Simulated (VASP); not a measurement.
# BeTe (R3m) in VASP: further runs

The runs below take BeTe through single point, with PBEsol.

Program: VASP 6.6.1. These are calculated values, not measurements. Logs are shortened: lines on timing, memory, paths and dates and some standing lists are left out, and cuts for length are marked.

## Step 1: The cell of the first run

Symmetry: R3m, No. 160, trigonal system. The conventional cell has a = 3.904 Å, b = 3.904 Å, c = 9.769 Å, α = 90.00°, β = 90.00°, γ = 120.00°. Be (site symmetry 3m) has 4 Te at 2.40 to 2.42 Å within 3.2 Å. Te (site symmetry 3m) has 4 Be at 2.40 to 2.42 Å within 3.2 Å.

## Step 2: Single point, PBEsol

INCAR

```
PREC = Accurate
ENCUT = 600
EDIFF = 1E-6
ISMEAR = 0
SIGMA = 0.01
LREAL = F
LASPH = T
NELM = 120
ALGO = Normal
ISIF = 2
LWAVE = F
LCHARG = T
GGA = PS
LELF = T
LVHAR = T
NBANDS = 11
GGA_COMPAT = F
```

KPOINTS

```
regular mesh
0
Gamma
  6 6 6
```

POSCAR

```
BeTe
1.0
    0.0397872824      2.8002964976      2.8002964976
    2.8002964976      0.0397872824      2.8002964976
    2.8002964976      2.8002964976      0.0397872824
Be Te
1 1
Direct
    0.0009587018      0.0009587018      0.0009587018
    0.2490412982      0.2490412982      0.2490412982
```

Potentials or basis: VASP PAW PBE potentials, release 64 (Be, Te).

Command:

```
$ cat potpaw_PBE.64/Be/POTCAR potpaw_PBE.64/Te/POTCAR > POTCAR
$ mpirun -np 1 vasp_std > vasp.out
```

OUTCAR:

```text
PREC = Accurate
   ENCUT = 600
   EDIFF = 1E-6
   ISMEAR = 0
   LREAL = F
   LASPH = T
   NELM = 120
   ISIF = 2
   GGA = PS

 ion  position               nearest neighbor table
   1  0.001  0.001  0.001-   2 2.40   2 2.40   2 2.40   2 2.42
   2  0.249  0.249  0.249-   1 2.40   1 2.40   1 2.40   1 2.42

  LATTYP: Found a trigonal (rhomboedric) cell.
 ALAT       =     3.9604171468
 COS(alpha) =     0.5141563418

  Lattice vectors:

 A1 = (   0.0397872824,   2.8002964976,   2.8002964976)
 A2 = (   2.8002964976,   0.0397872824,   2.8002964976)
 A3 = (   2.8002964976,   2.8002964976,   0.0397872824)

Analysis of symmetry for initial positions (statically):
=====================================================================
 Subroutine PRICEL returns:
 Original cell was already a primitive cell.

 Routine SETGRP: Setting up the symmetry group for a
 trigonal (rhombohedral) supercell.

 Subroutine GETGRP returns: Found  6 space group operations
 (whereof  6 operations were pure point group operations)
 out of a pool of 12 trial point group operations.

The static configuration has the point symmetry C_3v.

Analysis of symmetry for dynamics (positions and initial velocities):
=====================================================================
 Subroutine PRICEL returns:
 Original cell was already a primitive cell.

 Routine SETGRP: Setting up the symmetry group for a
 trigonal (rhombohedral) supercell.

 Subroutine GETGRP returns: Found  6 space group operations
 (whereof  6 operations were pure point group operations)
 out of a pool of 12 trial point group operations.

The dynamic configuration has the point symmetry C_3v.

 Subroutine INISYM returns: Found  6 space group operations
 (whereof  6 operations are pure point group operations),
 and found     1 'primitive' translations

----------------------------------------------------------------------------------------

                                     Primitive cell

  volume of cell :      42.9820

  direct lattice vectors                    reciprocal lattice vectors
     0.039787282  2.800296498  2.800296498    -0.182403667  0.179848339  0.179848339
     2.800296498  0.039787282  2.800296498     0.179848339 -0.182403667  0.179848339
     2.800296498  2.800296498  0.039787282     0.179848339  0.179848339 -0.182403667

  length of vectors
     3.960417147  3.960417147  3.960417147     0.312988734  0.312988734  0.312988734

  position of ions in fractional coordinates (direct lattice)
     0.000958702  0.000958702  0.000958702
     0.249041298  0.249041298  0.249041298

  ion indices of the primitive-cell ions
   primitive index   ion index
                 1           1
                 2           2

----------------------------------------------------------------------------------------

 KPOINTS: regular mesh

Automatic generation of k-mesh.
 Grid dimensions read from file:
 generate k-points for:    6    6    6

 Generating k-lattice:

  Cartesian coordinates                     Fractional coordinates (reciprocal lattice)
    -0.030400611  0.029974723  0.029974723     0.166666667  0.000000000 -0.000000000
     0.029974723 -0.030400611  0.029974723     0.000000000  0.166666667 -0.000000000
     0.029974723  0.029974723 -0.030400611     0.000000000  0.000000000  0.166666667

  Length of vectors
     0.052164789  0.052164789  0.052164789

  Shift w.r.t. Gamma in fractional coordinates (k-lattice)
     0.000000000  0.000000000  0.000000000

 Subroutine IBZKPT returns following result:
 ===========================================

 Found     32 irreducible k-points:

 Following reciprocal coordinates:
            Coordinates               Weight
  0.000000  0.000000  0.000000      1.000000
  0.166667  0.000000  0.000000      6.000000
  0.333333 -0.000000 -0.000000      6.000000
  0.500000  0.000000 -0.000000      3.000000
  0.166667  0.166667  0.000000      6.000000
  0.333333  0.166667 -0.000000     12.000000
[... 16 lines left out ...]
  0.500000  0.500000  0.166667      6.000000
 -0.333333  0.500000  0.166667     12.000000
 [... further k-points ...]
   k-points           NKPTS =     32   k-points in BZ     NKDIM =     32   number of bands    NBANDS=     11
   number of dos      NEDOS =    301   number of ions     NIONS =      2
   total plane-waves  NPLWV =  32768
   dimension x,y,z NGX =    32 NGY =   32 NGZ =   32
   dimension x,y,z NGXF=    64 NGYF=   64 NGZF=   64
   ions per type =               1   1
   NGX,Y,Z   is equivalent  to a cutoff of  13.43, 13.43, 13.43 a.u.
   NGXF,Y,Z  is equivalent  to a cutoff of  26.87, 26.87, 26.87 a.u.
 SYSTEM =  unknown system
   PREC   = accura    normal or accurate (medium, high low for compatibility)
   ISTART =      0    job   : 0-new  1-cont  2-samecut
   ICHARG =      2    charge: 1-file 2-atom 10-const
   ISPIN  =      1    spin polarized calculation?
   LNONCOLLINEAR =      F non collinear calculations
   LSORBIT =      F    spin-orbit coupling
   LASPH  =      T    aspherical Exc in radial PAW
   ENCUT  =  600.0 eV  44.10 Ry    6.64 a.u.   7.91  7.91  7.91*2*pi/ulx,y,z
   NELM   =    120;   NELMIN=  2; NELMDL= -5     # of ELM steps
   EDIFF  = 0.1E-05   stopping-criterion for ELM
   LREAL  =      F    real-space projection
   EDIFFG = 0.1E-04   stopping-criterion for IOM
   NSW    =      0    number of steps for IOM
   IBRION =     -1    ionic relax: 0-MD 1-quasi-New 2-CG
   NFREE  =      0    steps in history (QN), initial steepest desc. (CG)
   ISIF   =      2    stress and relaxation
   ISYM   =      2    0-nonsym 1-usesym 2-fastsym
   POTIM  = 0.5000    time-step for ionic-motion
   TEBEG  =    0.0;   TEEND  =   0.0 temperature during run
   PSTRESS=    0.0 pullay stress
   NELECT =       8.0000    total number of electrons
   NUPDOWN=      -1.0000    fix difference up-down
   EMIN   =  10.00;   EMAX   =-10.00  energy-range for DOS
   EFERMI =   0.00;   METHOD = LEGACY
   ISMEAR =     0;   SIGMA  =   0.01  broadening in eV -4-tet -1-fermi 0-gaus
   EFERMI_NEDOS =   21; number of points for ismear=-14 and -15
   IALGO  =     38    algorithm
   IMIX   =      4    mixing-type and parameters
     AMIX     =   0.40;   BMIX     =  1.00
     AMIX_MAG =   1.60;   BMIX_MAG =  1.00
  volume/ion in A,a.u.               =      21.49       145.03
  Fermi-wavevector in a.u.,A,eV,Ry     =   0.934708  1.766342 11.887122  0.873679
  Thomas-Fermi vector in A             =   2.061540
   LORBIT       =      0    0 simple, 1 ext, 2 COOP (PROOUT), +10 PAW based schemes
   GGA     = PS    functional components
   LHFCALC =     F    Hartree Fock is set to
   AEXX    =    0.0000 exact exchange contribution
   IVDW    =     0    specifies the selected vdW correction
   LEPSILON=     F    determine dielectric tensor
   LRPA    =     F    only Hartree local field effects (RPA)
 non-spin polarized calculation
 Gauss-broadening in eV      SIGMA  =   0.01
  energy-cutoff  :      600.00
  volume of cell :       42.98
 maximum number of plane-waves:      1448
   NGX = 15   NGY = 15   NGZ = 15

 number of electron       8.0000000 magnetization

 Free energy of the ion-electron system (eV)
  ---------------------------------------------------
  ext. energy  EPLUGINS =         0.00000000
  ---------------------------------------------------
  free energy    TOTEN  =        -8.19846097 eV

  energy without entropy =       -8.19846097  energy(sigma->0) =       -8.19846097

 E-fermi :   5.6031     XC(G=0):  -9.3530

 val. band max:        5.5088496055   @ k =   0.0000   0.0000   0.0000
 cond. band min:       7.1852331399   @ k =   0.5000   0.5000  -0.0000
 fundamental gap:      1.6763835344
 Fermi energy:         5.6030787498

 k-point     1 :       0.0000    0.0000    0.0000
  band No.  band energies     occupation
      1      -7.1500      2.00000
      2       5.3107      2.00000
      3       5.5088      2.00000
      4       5.5088      2.00000
      5       8.8107      0.00000
      6       9.0771      0.00000
      7       9.0771      0.00000
      8       9.5149      0.00000
      9      13.6982      0.00000
     10      15.7675      0.00000
     11      15.7675      0.00000

 k-point     2 :       0.1667    0.0000    0.0000
  band No.  band energies     occupation
      1      -6.8711      2.00000
      2       3.3952      2.00000
      3       4.9339      2.00000
      4       5.0805      2.00000
      5       8.8778      0.00000
      6       9.4891      0.00000
      7       9.6482      0.00000
      8      11.4578      0.00000
      9      14.2875      0.00000
     10      14.4203      0.00000
     11      14.5571      0.00000

 k-point     3 :       0.3333   -0.0000   -0.0000
  band No.  band energies     occupation
      1      -6.1648      2.00000
      2       0.7910      2.00000
      3       4.3774      2.00000
      4       4.4820      2.00000
      5       8.6220      0.00000
      6       9.9549      0.00000
      7      10.0596      0.00000
      8      13.1350      0.00000
      9      14.6944      0.00000
     10      15.0775      0.00000
     11      15.2258      0.00000

 k-point     4 :       0.5000    0.0000   -0.0000
  band No.  band energies     occupation
      1      -5.6734      2.00000
      2      -0.3780      2.00000
      3       4.1620      2.00000
      4       4.2491      2.00000
      5       8.5170      0.00000
      6       9.9053      0.00000
      7       9.9957      0.00000
      8      13.0530      0.00000
      9      16.3541      0.00000
     10      16.9904      0.00000
     11      17.3067      0.00000
[... 239 lines left out ...]
 k-point    22 :      -0.1667    0.3333    0.1667
  band No.  band energies     occupation
      1      -5.6311      2.00000
      2       0.8419      2.00000
      3       2.2227      2.00000
      4       3.3047      2.00000
      5       9.2731      0.00000
      6      10.2665      0.00000
      7      10.6624      0.00000
      8      13.2553      0.00000
      9      15.5492      0.00000
     10      16.1237      0.00000
     11      18.3713      0.00000

 k-point    23 :       0.5000    0.5000    0.1667
  band No.  band energies     occupation
      1      -5.3607      2.00000
      2       0.4854      2.00000
      3       2.0005      2.00000
      4       3.0373      2.00000
      5       7.9114      0.00000
      6       9.3247      0.00000
      7      13.7582      0.00000
      8      13.7861      0.00000
      9      16.2490      0.00000
     10      17.5615      0.00000
     11      18.1764      0.00000

 k-point    24 :      -0.3333    0.5000    0.1667
  band No.  band energies     occupation
      1      -5.1403      2.00000
      2       0.4636      2.00000
      3       1.8407      2.00000
      4       2.1529      2.00000
      5       9.0113      0.00000
      6       9.6885      0.00000
      7      12.7797      0.00000
      8      13.2582      0.00000
      9      16.5328      0.00000
     10      17.4282      0.00000
     11      18.4593      0.00000

 [... further k-points ...]

------------------------ aborting loop because EDIFF is reached ----------------------------------------

  FORCE on cell =-STRESS in cart. coord.  units (eV):
  Direction    XX          YY          ZZ          XY          YZ          ZX
  --------------------------------------------------------------------------------------
  -------------------------------------------------------------------------------------
  Total        0.4941949      0.4941949      0.4941949     -0.2037811     -0.2037811     -0.2037811
  in kB       18.4213746     18.4213746     18.4213746     -7.5960472     -7.5960472     -7.5960472
  external PRESSURE =      18.4213746 kB  Pullay stress =       0.0000000 kB

 VOLUME and BASIS-vectors are now :
 -----------------------------------------------------------------------------
  energy-cutoff  :      600.00
  volume of cell :       42.98
      direct lattice vectors                 reciprocal lattice vectors
     0.039787282  2.800296498  2.800296498    -0.182403667  0.179848339  0.179848339
     2.800296498  0.039787282  2.800296498     0.179848339 -0.182403667  0.179848339
     2.800296498  2.800296498  0.039787282     0.179848339  0.179848339 -0.182403667

 POSITION                                       TOTAL-FORCE (eV/Angst)
 -----------------------------------------------------------------------------------
      0.00541      0.00541      0.00541        -0.000005     -0.000005     -0.000005
      1.40469      1.40469      1.40469         0.000005      0.000005      0.000005
 -----------------------------------------------------------------------------------
    total drift:                                0.000039      0.000039      0.000039

  FREE ENERGIE OF THE ION-ELECTRON SYSTEM (eV)
  ---------------------------------------------------
  free  energy   TOTEN  =        -8.1984609707 eV

  energy  without entropy=       -8.1984609707  energy(sigma->0) =       -8.19846097
```

Wall time 5.9 s (1 thread of Intel Xeon 6975P-C (Granite Rapids), shared host); peak memory 0.18 GiB.

What came out:

```
Free energy            : -8.1985 eV
Pressure               : 1.8 GPa
Band gap on the k mesh : 1.68 eV (least direct gap 3.30 eV)
```

Caveat: the PAW data sets were made with another functional, which shifts forces and pressure a little; spin-orbit coupling is left out, which moves the levels of the heavy elements. A k mesh can miss the band edges.

## Step 3: Single point, PBEsol

INCAR

```
SYSTEM = BeTe
PREC = Accurate
ENCUT = 600
EDIFF = 1E-6
ISMEAR = 0
SIGMA = 0.01
LREAL = .FALSE.
LASPH = .TRUE.
NELM = 120
ALGO = Normal
ISIF = 2
LWAVE = .FALSE.
LCHARG = .FALSE.
GGA = PS
NBANDS = 11
GGA_COMPAT = .FALSE.
```

KPOINTS

```
Automatic mesh
0
G
  6 6 6
  0 0 0
```

POSCAR is that of step 2.

Potentials or basis: VASP PAW PBE potentials, release 64 (Be, Te).

Command:

```
$ cat potpaw_PBE.64/Be/POTCAR potpaw_PBE.64/Te/POTCAR > POTCAR
$ mpirun -np 1 vasp_std > vasp.out
```

It took 5.4 s on 1 thread of Intel Xeon 6975P-C (Granite Rapids), shared host; peak memory 0.18 GiB.

It converged, with:

| Property | Result |
| --- | --- |
| Free energy | -8.1985 eV |
| Pressure | 1.8 GPa |
| Band gap on the k mesh | 1.68 eV (least direct gap 3.30 eV) |

Stress tensor (GPa, compression positive):
```
 1.84 -0.76 -0.76
-0.76  1.84 -0.76
-0.76 -0.76  1.84
```

Levels at points of the mesh, in eV from the valence-band top:
| k point | band 1 | band 2 | band 3 | band 4 | band 5 | band 6 | band 7 | band 8 | band 9 |
| --- | --- | --- | --- | --- | --- | --- | --- | --- | --- |
| (0.00, 0.00, 0.00) | -12.66 | -0.20 | 0.00 | 0.00 | 3.30 | 3.57 | 3.57 | 4.01 | 8.19 |
| (0.50, 0.00, 0.00) | -11.18 | -5.89 | -1.35 | -1.26 | 3.01 | 4.40 | 4.49 | 7.54 | 10.85 |
| (0.50, 0.50, 0.00) | -10.68 | -5.41 | -2.96 | -2.78 | 1.68 | 2.50 | 9.83 | 9.90 | 11.68 |
| (0.50, 0.50, 0.50) | -11.29 | -5.91 | -1.15 | -1.15 | 3.25 | 4.56 | 4.56 | 7.69 | 10.85 |

Caveat: the PAW data sets were made with another functional, which shifts forces and pressure a little; spin-orbit coupling is left out, which moves the levels of the heavy elements. A k mesh can miss the band edges.
